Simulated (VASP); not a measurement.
Wanted: the native input for a VASP 6.6.1 run.

```
Task                   : single point
Functional             : PBE
Potentials or basis    : VASP PAW PBE potentials, release 64 (Ga_d, O, Y_sv)
Cutoff                 : 520 eV
k mesh                 : 1 × 1 × 1
Occupations            : fermi-dirac, width 0.01 eV
Spin                   : no spin polarisation
Dipole correction      : no
Further INCAR settings : ALGO = Normal; EDIFF = 1e-06; NBANDS = 148
```

The structure of YGa11O17 (a cell with a defect) lies in POSCAR:

```
YGa11O17
1.0
    0.0000000000      9.2496621800      0.0000000000
   -1.3977182400      0.0000000000      5.7085775500
    6.2279771500     -1.5416103600      0.0067278600
Ga O Y
11 17 1
Direct
    0.1096694813      0.6841025802      0.6870488686
    0.2122267286      0.3021138277      0.3144812449
    0.2978609957      0.2097576868      0.8325051650
    0.0273216484      0.7841314772      0.1725144204
    0.5529964481      0.3224841620      0.3109685454
    0.6482472455      0.2087077136      0.8324833976
    0.3810861466      0.7929452513      0.1702681329
    0.7867960379      0.6819842875      0.6887489750
    0.8866582698      0.3159448405      0.3173930827
    0.9715439726      0.2078125134      0.8242073175
    0.6774883308      0.7921867365      0.1765168408
    0.1753650605      0.7343351148      0.0120468625
    0.1621367652      0.2661541908      1.0009366472
    0.2560954975      0.4096308110      0.6399878099
    0.0618204896      0.5716470565      0.3593188388
    0.0461643879      0.0980791872      0.3115929976
    0.2753955188      0.9005644390      0.7012722169
    0.4974808669      0.3096994725      0.9795899141
    0.6244953155      0.4086623283      0.6399371247
    0.3977090694      0.5686632394      0.3458451966
    0.3856497168      0.1117083516      0.3010187346
    0.6260302196      0.9007523670      0.6959508535
    0.8262253418      0.7345088543      0.0122244223
    0.8401870151      0.2729855093      1.0001768914
    0.9405890844      0.4275198091      0.6456756565
    0.7285805651      0.5769448629      0.3608143229
    0.7094490774      0.1127855562      0.2792724487
    0.9491850851      0.8931391826      0.6954237021
    0.4511859451      0.6630679389      0.7011516015
```

These files were run (other wordings do the same):

INCAR

```
PREC     = Accurate       # precision mode
ENCUT    = 520            # plane-wave cutoff, eV
EDIFF    = 1E-6           # SCF threshold, eV
ISMEAR   = -1             # smearing method
SIGMA    = 0.01           # smearing width, eV
LREAL    = F              # projectors in reciprocal space
LASPH    = T              # aspherical terms in the spheres
NELM     = 120            # most SCF steps
ALGO     = Normal         # electronic algorithm
ISIF     = 2              # what is computed and relaxed
LWAVE    = F              # write WAVECAR
LCHARG   = F              # write CHGCAR
GGA      = PE             # functional
NBANDS   = 148            # bands
GGA_COMPAT= F
```

KPOINTS

```
regular mesh
0
Gamma
  1 1 1
```

Potentials or basis: VASP PAW PBE potentials, release 64 (Ga_d, O, Y_sv).

Run with:

```sh
$ cat potpaw_PBE.64/Ga_d/POTCAR potpaw_PBE.64/O/POTCAR potpaw_PBE.64/Y_sv/POTCAR > POTCAR
$ mpirun -np 1 vasp_gam > vasp.out
```

Results of the run:

- Pressure: 6.9 GPa
- Largest force: 0.049 eV/Å

Caveat: the k points lie up to 1.10 Å⁻¹ apart, too coarse for converged energies, forces and pressures.

It took 4.1 min on 1 thread of Intel Xeon 8481C, on a shared host, peak memory 0.37 GiB.
